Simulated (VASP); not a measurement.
# H13C7 in VASP: a series of runs

The runs below take H13C7 through single point, relaxation of the atoms, with PBE+D3(BJ).

All numbers are computed with VASP 6.6.1; they aren't measurements. Logs are shortened: lines on timing, memory, paths and dates and some standing lists are left out, and cuts for length are marked.

## 1. The cell of the first run

The cell holds a disordered packing, 40 atoms: a = 8.252 Å, b = 8.252 Å, c = 8.252 Å, α = 90.00°, β = 90.00°, γ = 90.00°.

## 2. Single point, PBE+D3(BJ)

Contents of INCAR:

```
SYSTEM = H13C7
PREC = Accurate
ENCUT = 520
EDIFF = 1E-6
ISMEAR = -1
SIGMA = 0.05
LREAL = Auto
LASPH = .True.
NELM = 80
ALGO = Normal
ISIF = 2
LWAVE = .False.
LCHARG = .False.
GGA = PE
IVDW = 12
NBANDS = 67
```

Contents of KPOINTS:

```
Automatic mesh
0
Gamma
  1 1 1
  0 0 0
```

Contents of POSCAR:

```
H13C7
1.0
    8.2523720000      0.0000000000      0.0000000000
    0.0000000000      8.2523720000      0.0000000000
    0.0000000000      0.0000000000      8.2523720000
C H
14 26
Direct
    0.6087421408      0.2831164606      0.6451201791
    0.6304210609      0.3937785478      0.5522246069
    0.1711657945      0.5390149252      0.1343328443
    0.2216109493      0.4678723514      0.2703274493
    0.4843294022      0.6135724359      0.8970780210
    0.4017461530      0.6462132481      0.7623510388
    0.9484154204      0.9610023995      0.8454634844
    0.8020082322      0.9575555720      0.9140672915
    0.5230362142      0.9654686917      0.4213480854
    0.5358587935      0.9530311583      0.2613449463
    0.8316096724      0.3578303761      0.2197532838
    0.7886890124      0.3446414681      0.0647744327
    0.9764939771      0.8159303274      0.4337064176
    0.9502480096      0.8432981745      0.2771948892
    0.6491064324      0.4918961046      0.4696470120
    0.5888055449      0.1848901240      0.7272283142
    0.1839681233      0.6691204362      0.1145635112
    0.1073728924      0.4709480111      0.0398210726
    0.2795589343      0.5363739187      0.3677319279
    0.2036425945      0.3379264359      0.2921772168
    0.6076787362      0.6574172878      0.9147653687
    0.4333242608      0.5388572150      0.9931746891
    0.4546053238      0.7176090958      0.6648709759
    0.2799992133      0.5993670273      0.7413776380
    1.0449021538      0.8785384569      0.8827290891
    0.9780175000      1.0473893696      0.7500652270
    0.7728875836      0.8767186263      1.0140870479
    0.7068986438      1.0415577281      0.8786818921
    0.5306890592      1.0820844838      0.4817725433
    0.5080614690      0.8595086773      0.4982506831
    0.5538715078      1.0596706595      0.1856822870
    0.5307314870      0.8362526324      0.2000258060
    0.9044265992      0.4591429592      0.2619407658
    0.8051278887      0.2629038859      0.3085116415
    0.8199896176      0.4354689434     -0.0265386761
    0.7228329808      0.2399726461      0.0215049914
    1.0001873107      0.9149788700      0.5172295319
    0.9744974750      0.6939385006      0.4842602181
    0.9532075673      0.9646883610      0.2262212645
    0.9241274679      0.7447912072      0.1933581907
```

Potentials or basis: VASP PAW PBE potentials, release 64 (C, H).

On the command line:

```bash
cat potpaw_PBE.64/C/POTCAR potpaw_PBE.64/H/POTCAR > POTCAR
mpirun -np 1 vasp_gam > vasp.out
```

OUTCAR:

```text
SYSTEM = H13C7
   PREC = Accurate
   ENCUT = 520
   EDIFF = 1E-6
   ISMEAR = -1
   LREAL = Auto
   LASPH = .True.
   NELM = 80
   ISIF = 2
   GGA = PE
   IVDW = 12
 IVDW          = 12

 ion  position               nearest neighbor table
   1  0.609  0.283  0.645-  16 1.07   2 1.21
   2  0.630  0.394  0.552-  15 1.07   1 1.21
   3  0.171  0.539  0.134-  17 1.09  18 1.10   4 1.33
   4  0.222  0.468  0.270-  19 1.09  20 1.10   3 1.33
   5  0.484  0.614  0.897-  22 1.09  21 1.09   6 1.33
   6  0.402  0.646  0.762-  23 1.09  24 1.09   5 1.33
   7  0.948  0.961  0.845-  26 1.09  25 1.09   8 1.33
   8  0.802  0.958  0.914-  28 1.09  27 1.09   7 1.33
   9  0.523  0.965  0.421-  29 1.09  30 1.09  10 1.33
  10  0.536  0.953  0.261-  31 1.09  32 1.09   9 1.33
  11  0.832  0.358  0.220-  33 1.09  34 1.09  12 1.33
  12  0.789  0.345  0.065-  36 1.08  35 1.09  11 1.33
  13  0.976  0.816  0.434-  37 1.09  38 1.09  14 1.33
  14  0.950  0.843  0.277-  39 1.09  40 1.09  13 1.33
  15  0.649  0.492  0.470-   2 1.07
  16  0.589  0.185  0.727-   1 1.07
  17  0.184  0.669  0.115-   3 1.09
  18  0.107  0.471  0.040-   3 1.10
  19  0.280  0.536  0.368-   4 1.09
[... 19 lines left out ...]
  39  0.953  0.965  0.226-  14 1.09
  40  0.924  0.745  0.193-  14 1.09

  LATTYP: Found a simple cubic cell.
 ALAT       =     8.2523720000

  Lattice vectors:

 A1 = (   8.2523720000,   0.0000000000,   0.0000000000)
 A2 = (   0.0000000000,   8.2523720000,   0.0000000000)
 A3 = (   0.0000000000,   0.0000000000,   8.2523720000)

Analysis of symmetry for initial positions (statically):
=====================================================================
 Subroutine PRICEL returns:
 Original cell was already a primitive cell.

 Routine SETGRP: Setting up the symmetry group for a
 simple cubic supercell.

 Subroutine GETGRP returns: Found  1 space group operations
 (whereof  1 operations were pure point group operations)
 out of a pool of 48 trial point group operations.

The static configuration has the point symmetry C_1 .

Analysis of symmetry for dynamics (positions and initial velocities):
=====================================================================
 Subroutine PRICEL returns:
 Original cell was already a primitive cell.

 Routine SETGRP: Setting up the symmetry group for a
 simple cubic supercell.

 Subroutine GETGRP returns: Found  1 space group operations
[... 156 lines left out ...]
   LREAL  =      T    real-space projection
   EDIFFG = 0.1E-04   stopping-criterion for IOM
   NSW    =      0    number of steps for IOM
   IBRION =     -1    ionic relax: 0-MD 1-quasi-New 2-CG
   NFREE  =      0    steps in history (QN), initial steepest desc. (CG)
   ISIF   =      2    stress and relaxation
   ISYM   =      2    0-nonsym 1-usesym 2-fastsym
   POTIM  = 0.5000    time-step for ionic-motion
   TEBEG  =    0.0;   TEEND  =   0.0 temperature during run
   PSTRESS=    0.0 pullay stress
   NELECT =      82.0000    total number of electrons
   NUPDOWN=      -1.0000    fix difference up-down
   EMIN   =  10.00;   EMAX   =-10.00  energy-range for DOS
   EFERMI =   0.00;   METHOD = LEGACY
   ISMEAR =    -1;   SIGMA  =   0.05  broadening in eV -4-tet -1-fermi 0-gaus
   EFERMI_NEDOS =   21; number of points for ismear=-14 and -15
   IALGO  =     38    algorithm
   IMIX   =      4    mixing-type and parameters
     AMIX     =   0.40;   BMIX     =  1.00
     AMIX_MAG =   1.60;   BMIX_MAG =  1.00
  volume/ion in A,a.u.               =      14.05        94.81
  Fermi-wavevector in a.u.,A,eV,Ry     =   0.861855  1.628669 10.106316  0.742793
  Thomas-Fermi vector in A             =   1.979570
   LORBIT       =      0    0 simple, 1 ext, 2 COOP (PROOUT), +10 PAW based schemes
   GGA     = PE    functional components
   LHFCALC =     F    Hartree Fock is set to
   AEXX    =    0.0000 exact exchange contribution
   IVDW    =    12    specifies the selected vdW correction
   LEPSILON=     F    determine dielectric tensor
   LRPA    =     F    only Hartree local field effects (RPA)
 non-spin polarized calculation
  energy-cutoff  :      520.00
  volume of cell :      562.00
 maximum number of plane-waves:      7602
 NGX is ok and might be reduce to    64

 number of electron      82.0000003 magnetization

 Free energy of the ion-electron system (eV)
  ---------------------------------------------------
  ext. energy  EPLUGINS =         0.00000000
  ---------------------------------------------------
  free energy    TOTEN  =      -214.24764006 eV

  energy without entropy =     -214.24764006  energy(sigma->0) =     -214.24764006

 E-fermi :  -2.4630     XC(G=0):  -5.7451

 val. band max:       -3.6918196874   @ k =   0.0000   0.0000   0.0000
 cond. band min:       0.9065897249   @ k =   0.0000   0.0000   0.0000
 fundamental gap:      4.5984094124
 Fermi energy:        -2.4630077768

 k-point     1 :       0.0000    0.0000    0.0000
  band No.  band energies     occupation
      1     -16.5453      2.00000
      2     -16.3887      2.00000
      3     -16.2502      2.00000
      4     -16.1923      2.00000
      5     -16.1731      2.00000
      6     -16.0919      2.00000
[... 45 lines left out ...]
     52       2.8899      0.00000
     53       3.0549      0.00000
 [bands above 53 left out]

------------------------ aborting loop because EDIFF is reached ----------------------------------------

 Edisp (eV)   -1.52794

 E8    (eV) :    -0.3570

  FORCE on cell =-STRESS in cart. coord.  units (eV):
  Direction    XX          YY          ZZ          XY          YZ          ZX
  --------------------------------------------------------------------------------------
  -------------------------------------------------------------------------------------
  Total       1.32031     1.74353     1.93560     0.09601     0.85856    -0.48614
  in kB       3.76401     4.97054     5.51809     0.27370     2.44763    -1.38590
  external pressure =        4.75 kB  Pullay stress =        0.00 kB

 VOLUME and BASIS-vectors are now :
 -----------------------------------------------------------------------------
  energy-cutoff  :      520.00
  volume of cell :      562.00
      direct lattice vectors                 reciprocal lattice vectors
     8.252372000  0.000000000  0.000000000     0.121177281  0.000000000  0.000000000
     0.000000000  8.252372000  0.000000000     0.000000000  0.121177281  0.000000000
     0.000000000  0.000000000  8.252372000     0.000000000  0.000000000  0.121177281

 POSITION                                       TOTAL-FORCE (eV/Angst)
 -----------------------------------------------------------------------------------
      5.02357      2.33638      5.32377         0.057192     -0.021177      0.113312
      5.20247      3.24961      4.55716         0.035957      0.112213     -0.014750
      1.41252      4.44815      1.10856        -0.073099     -0.009625     -0.015940
      1.82882      3.86106      2.23084         0.006689     -0.130691      0.062671
      3.99687      5.06343      7.40302         0.028717      0.024497     -0.026477
      3.31536      5.33279      6.29120         0.001124     -0.022728      0.090604
[... 32 lines left out ...]
      7.86622      7.96097      1.86686        -0.004789      0.098137     -0.016144
      7.62624      6.14629      1.59566         0.019517     -0.037677     -0.008727
 -----------------------------------------------------------------------------------
    total drift:                               -0.008044     -0.003750     -0.009547

  FREE ENERGIE OF THE ION-ELECTRON SYSTEM (eV)
  ---------------------------------------------------
  free  energy   TOTEN  =      -215.7755791552 eV

  energy  without entropy=     -215.7755791551  energy(sigma->0) =     -215.77557916
```

Run time: 70 s. Hardware: 1 thread of Intel Xeon Platinum 8488C (Sapphire Rapids), shared host; peak memory 0.57 GiB.

What came out:

- Free energy: -215.7756 eV
- Pressure: 0.5 GPa
- Largest force: 0.275 eV/Å
- Band gap on the k mesh: 4.60 eV
- Dispersion energy per atom: -0.038 eV

Forces on the atoms (eV/Å):
```
C    0.057 -0.021  0.113
C    0.036  0.112 -0.015
C   -0.073 -0.010 -0.016
C    0.007 -0.131  0.063
C    0.029  0.024 -0.026
C    0.001 -0.023  0.091
C   -0.185 -0.026  0.084
C    0.269 -0.046 -0.035
C   -0.001 -0.018 -0.061
C   -0.040 -0.036 -0.034
C    0.057 -0.221  0.030
C    0.043  0.171  0.033
C    0.002 -0.022  0.003
C    0.015  0.033  0.055
H    0.003  0.024 -0.002
H   -0.021  0.083 -0.004
H    0.130 -0.068  0.009
H    0.172  0.043  0.084
H    0.025 -0.009 -0.060
H    0.068  0.170 -0.059
H    0.008  0.034 -0.030
H    0.032  0.015  0.036
H   -0.019  0.034 -0.001
H   -0.061  0.004  0.024
H    0.009  0.014  0.019
H   -0.003  0.016 -0.020
H   -0.060 -0.072 -0.106
H   -0.036 -0.078 -0.079
H   -0.050  0.044 -0.036
H   -0.027 -0.067 -0.012
H   -0.036  0.058 -0.055
H   -0.036 -0.061 -0.085
H   -0.077  0.048  0.096
H   -0.104  0.098 -0.109
H   -0.056 -0.008  0.081
H   -0.138 -0.111 -0.063
H    0.047  0.005  0.053
H   -0.001 -0.064  0.060
H   -0.005  0.098 -0.016
H    0.020 -0.038 -0.009
```

Levels at points of the mesh, in eV from the valence-band top:
| k point | band 37 | band 38 | band 39 | band 40 | band 41 | band 42 | band 43 | band 44 | band 45 | band 46 |
| --- | --- | --- | --- | --- | --- | --- | --- | --- | --- | --- |
| (0.00, 0.00, 0.00) | -0.70 | -0.55 | -0.40 | -0.08 | 0.00 | 4.60 | 4.84 | 4.99 | 5.12 | 5.19 |

Caveat: the k points lie up to 0.76 Å⁻¹ apart.

## 3. Relaxation of the atoms, PBE+D3(BJ)

Contents of INCAR:

```
  PREC = Accurate
  ENCUT = 520
  EDIFF = 1E-7
  ISMEAR = -1
  SIGMA = 0.05
  LREAL = Auto
  LASPH = T
  NELM = 100
  ALGO = Normal
  ISIF = 2
  LWAVE = F
  LCHARG = F
  GGA = PE
  IVDW = 12
  IBRION = 2
  NSW = 35
  EDIFFG = -0.3
```

Contents of KPOINTS:

```
Automatic mesh
0
Gamma
  1 1 1
```

Contents of POSCAR:

```
H13C7
1.0
    8.2523720000      0.0000000000      0.0000000000
    0.0000000000      8.2523720000      0.0000000000
    0.0000000000      0.0000000000      8.2523720000
C H
14 26
Direct
    0.6045573000      0.2744864000      0.6439819000
    0.6244460000      0.3879062000      0.5520113000
    0.1396189000      0.5376670000      0.1386596000
    0.2000955000      0.4666849000      0.2708437000
    0.4840798000      0.6076605000      0.8909793000
    0.4058913000      0.6425137000      0.7537193000
    0.9490916000      0.9704724000      0.8553868000
    0.8090873000      0.9783855000      0.9360383000
    0.5303773000      0.9657937000      0.4326706000
    0.5446126000      0.9526561000      0.2720677000
    0.8564337000      0.3579374000      0.2090422000
    0.8064809000      0.3374806000      0.0565471000
    0.9725862000      0.8163880000      0.4227190000
    0.9466070000      0.8395444000      0.2647400000
    0.6418776000      0.4873135000      0.4714031000
    0.5871257000      0.1750791000      0.7245901000
    0.1501986000      0.6671792000      0.1188055000
    0.0773753000      0.4687933000      0.0455915000
    0.2623391000      0.5355585000      0.3639119000
    0.1895157000      0.3371727000      0.2906979000
    0.6058522000      0.6514085000      0.9141556000
    0.4291024000      0.5341382000      0.9850616000
    0.4608687000      0.7160361000      0.6596370000
    0.2841189000      0.5987658000      0.7305431000
    1.0403677000      0.8803362000      0.8840866000
    0.9774186000      1.0538486000      0.7577880000
    0.7807604000      0.8950094000      1.0336371000
    0.7178112000      1.0685217000      0.9073385000
    0.5368598000      1.0822386000      0.4933176000
    0.5117340000      0.8605718000      0.5092233000
    0.5632559000      1.0578779000      0.1955150000
    0.5381302000      0.8362111000      0.2114206000
    0.9245773000      0.4641791000      0.2457666000
    0.8309637000      0.2691716000      0.3025913000
    0.8319509000      0.4262464000     -0.0370021000
    0.7383373000      0.2312389000      0.0198226000
    0.9937654000      0.9169163000      0.5047253000
    0.9736005000      0.6960777000      0.4756711000
    0.9455928000      0.9598547000      0.2117879000
    0.9254279000      0.7390161000      0.1827337000
```

Potentials or basis: VASP PAW PBE potentials, release 64 (C, H).

On the command line:

```bash
cat potpaw_PBE.64/C/POTCAR potpaw_PBE.64/H/POTCAR > POTCAR
mpirun -np 1 vasp_gam > vasp.out
```

It took 23 min on 1 thread of Intel Xeon Platinum 8488C (Sapphire Rapids), shared host; peak memory 0.59 GiB.

Results (log left out):

* Free energy: -215.8360 eV
* Energy gained by relaxing: 18.7 meV/atom
* Ionic steps: 30
* Pressure after relaxing: 0.5 GPa
* Largest force after relaxing: 0.250 eV/Å
* Band gap on the k mesh: 4.56 eV
* Dispersion energy per atom: -0.038 eV

Forces in eV/Å, atoms in the order of the input:
```
C   -0.017  0.116 -0.118
C   -0.050 -0.085  0.064
C   -0.018 -0.070  0.106
C    0.184 -0.045 -0.141
C    0.015  0.046 -0.031
C    0.012  0.028  0.062
C   -0.105 -0.089 -0.058
C    0.088  0.004 -0.051
C   -0.029  0.029  0.018
C   -0.038  0.036 -0.038
C   -0.012 -0.064 -0.156
C   -0.140  0.049  0.201
C    0.005 -0.008  0.030
C    0.033  0.009  0.031
H    0.059  0.031  0.060
H    0.048  0.078  0.019
H   -0.009  0.078  0.051
H   -0.035 -0.024 -0.033
H   -0.043  0.038  0.074
H   -0.058 -0.016  0.074
H    0.086  0.038 -0.008
H    0.025 -0.029  0.022
H   -0.045  0.036 -0.053
H   -0.050 -0.016  0.061
H    0.022  0.020  0.101
H    0.029  0.036 -0.010
H    0.031 -0.109 -0.055
H   -0.057 -0.030 -0.029
H   -0.015 -0.017  0.012
H   -0.016 -0.012 -0.083
H   -0.040  0.040 -0.126
H   -0.020 -0.074 -0.018
H    0.049 -0.003 -0.011
H   -0.029  0.003  0.017
H    0.023  0.002  0.037
H    0.041  0.000 -0.086
H    0.054  0.011  0.042
H   -0.014 -0.044  0.017
H   -0.024  0.037  0.014
H    0.059 -0.030 -0.009
```

Stress tensor (GPa, compression positive):
```
 0.36 -0.06 -0.17
-0.06  0.41  0.16
-0.17  0.16  0.58
```

Step by step:
```
step  energy change (eV)  largest force (eV/Å)  pressure (GPa)
   1              0.0000                1.1447            1.11
   2              0.8695               15.1479            2.67
   3             -0.0323                1.1682            1.29
   4             -0.0343                2.7388            1.09
   5             -0.0804                0.9389            1.17
   6             -0.1429                0.6714            0.98
   7             -0.1952                0.6059            0.58
   8             -0.2325                0.5064            0.62
   9             -0.2478                1.1977            0.67
  10             -0.2730                0.7730            0.63
  11             -0.2800                1.3358            0.60
  12             -0.3056                1.1662            0.64
  13             -0.3615                0.6568            0.75
  14             -0.3798                0.9713            0.99
  15             -0.3876                0.7399            0.90
  16             -0.4308                0.5456            0.97
  17             -0.4629                0.9932            1.12
  18             -0.5013                0.7736            1.00
  19             -0.5456                1.9698            0.71
  20             -0.5844                0.7451            0.65
  21             -0.6005                0.8988            0.59
  22             -0.6290                0.6975            0.50
  23             -0.6617                0.6771            0.26
  24             -0.6789                0.4210            0.27
  25             -0.6929                0.8074            0.28
  26             -0.7071                0.3817            0.34
  27             -0.7111                1.0056            0.40
  28             -0.7252                0.7031            0.40
  29             -0.7400                0.6046            0.40
  30             -0.7476                0.2498            0.45
```

Final structure:
```xyz
40
Lattice="8.2524 0.0000 0.0000 0.0000 8.2524 0.0000 0.0000 0.0000 8.2524" Properties=species:S:1:pos:R:3 pbc="T T T"
C     5.0711    2.3777    5.3813
C     5.2308    3.2770    4.5910
C     1.5065    4.4798    1.0756
C     1.8485    3.8927    2.2223
C     3.9897    5.0523    7.3991
C     3.3035    5.3169    6.2902
C     7.8382    7.9439    7.0009
C     6.6108    7.8702    7.5133
C     4.3130    7.9250    3.4687
C     4.4268    7.8272    2.1485
C     6.7760    2.9265    1.8472
C     6.4857    2.8583    0.5467
C     8.0533    6.7320    3.5826
C     7.8327    6.9762    2.2945
H     5.3403    4.0591    3.8687
H     4.8712    1.5814    6.0657
H     1.6857    5.5363    0.8899
H     1.0322    3.9159    0.2723
H     2.3449    4.4423    3.0219
H     1.6993    2.8233    2.3753
H     5.0048    5.4222    7.5271
H     3.5835    4.4469    8.2064
H     3.7517    5.9062    5.4935
H     2.2964    4.9418    6.1067
H     0.3941    7.2800    7.3098
H     8.0751    0.4147    6.2208
H     6.3312    7.1928    0.0638
H     5.8232    0.2828    7.1688
H     4.3481    0.6462    3.9545
H     4.2011    7.0555    4.1159
H     4.5635    0.4723    1.5472
H     4.4015    6.8757    1.6186
H     7.3046    3.7739    2.2815
H     6.5124    2.1139    2.5245
H     6.7316    3.6444    8.0832
H     5.9530    1.9952    0.1563
H     0.0097    7.5383    4.2818
H     8.0276    5.7221    3.9944
H     7.8731    7.9832    1.8821
H     7.6001    6.1728    1.5955
```

Levels at points of the mesh, in eV from the valence-band top:
```csv
k point,band 39,band 40,band 41,band 42,band 43,band 44
"(0.00, 0.00, 0.00)",-0.41,-0.11,0.00,4.56,4.84,4.94
```

Caveat: the k points lie up to 0.76 Å⁻¹ apart; the relaxation stopped at a loose force limit of 0.3 eV/Å, so its end isn't a converged minimum.

(Continued in part 2 of 2.)
